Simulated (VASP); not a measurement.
Here is a VASP 6.6.1 calculation.

File INCAR:

```
ALGO = Normal
DIPOL = 0.5 0.5 0.284
EDIFF = 1E-6
ENCUT = 400
GGA_COMPAT = False
IDIPOL = 3
ISIF = 2
ISMEAR = 0
LASPH = True
LCHARG = False
LDIPOL = True
LREAL = False
LWAVE = False
NBANDS = 20
NELM = 120
NELMDL = -8
PREC = Accurate
SIGMA = 0.03
```

The input KPOINTS:

```
k-points
0
Gamma
  12 12 1
```

Contents of POSCAR:

```
Te2Mo
1.0
    3.4669444666      0.0000000000      0.0000000000
   -1.7334722333      3.0024619816      0.0000000000
    0.0000000000      0.0000000000     31.0400000020
Te Mo
2 1
Direct
    0.6666666667      0.3333333333      0.2260079111
    0.6666666667      0.3333333333      0.3416467280
    0.3333333333      0.6666666667      0.2838273196
```

Potentials or basis: VASP PAW LDA potentials, release 64 (Te, Mo_sv).

Run with:

```console
$ cat potpaw_LDA.64/Te/POTCAR potpaw_LDA.64/Mo_sv/POTCAR > POTCAR
$ mpirun -np 1 vasp_std > vasp.out
```

Problem. What does it give for the largest force?

Solution. 0.059 eV/Å.

Problem. What does it give for the band gap on the k mesh?

Solution. 1.24 eV.

Forces in eV/Å, atoms in the order of the input:
```
Te   0.000  0.000 -0.059
Te   0.000  0.000  0.059
Mo   0.000  0.000  0.000
```

Caveat: spin-orbit coupling is left out, which moves the levels of the heavy elements.

Run time: the LDA single point behind this (3 atoms in its input) needed 2.4 min of wall time on one MPI rank of Intel Xeon 8481C. The host was shared, so the time is rough.
